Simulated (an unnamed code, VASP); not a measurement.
## MnCoC6N6: VASP beside the unnamed code

```xyz
14
Lattice="0.0000 5.1170 5.1170 5.1170 0.0000 5.1170 5.1170 5.1170 0.0000" Properties=species:S:1:pos:R:3 pbc="T T T"
Mn    5.1170    5.1170    5.1170
Co    0.0000    0.0000    0.0000
C     1.9170    5.1170    5.1170
C     5.1170    1.9170    5.1170
C     5.1170    5.1170    1.9170
C     8.3170    5.1170    5.1170
C     5.1170    8.3170    5.1170
C     5.1170    5.1170    8.3170
N     3.0870    5.1170    5.1170
N     5.1170    3.0870    5.1170
N     5.1170    5.1170    3.0870
N     7.1470    5.1170    5.1170
N     5.1170    7.1470    5.1170
N     5.1170    5.1170    7.1470
```

Alike in both runs: task single point; functional PBE; k mesh 4 × 4 × 4; occupations gaussian, width 0.1 eV; collinear spin.

|  | VASP | unnamed code |
| --- | --- | --- |
| version | VASP 6.6.1 | unnamed code |
| potentials or method | VASP PAW PBE potentials, release 64 (Mn_pv, Co, C, N) | scalar-relativistic, plane waves, PAW |
| plane-wave cutoff (eV) | 520 | 420 |
| valence electrons in the cell | 76 | 86 |

```csv
,VASP,unnamed code,unnamed code less VASP
gap on the k mesh at the Fermi level (eV),none,none,-
pressure (GPa),-4.9,-2.1,+2.77
rms of the force components (eV/Å),0.319,0.198,-0.1213
net moment per atom (μB),0.14,0.29,+0.143
size of the moment on the site where the two differ most (μB),1.85,3.19,+1.339
```

The net moments are unlike, so the other rows may belong to different states. Site moments also hang on the region over which each program counts them. Atom by atom the forces differ by 0.479 eV/Å (rms over components). A gap of «none» marks a metal or a gap that the smearing closes. VASP's potentials hold 76 valence electrons a cell and the unnamed code's 86, so a difference there can come from the potentials and not from the codes.

Noted on VASP's run: the standard files for N, O and F lose accuracy on very short bonds.

Cost of the runs:

- unnamed code: 16 s of wall time on 1 thread of an Intel Xeon 6975P-C (Granite Rapids), started by `dft run input.yaml --threads 1 --pin off --max-ram 2560MiB --backend cpu --events-out ev --progress --plain --runs-dir out`.

Each time is that of a single run on a host shared with other jobs, which can slow it. A time includes anything else that the run computed. The unnamed code was a development build.
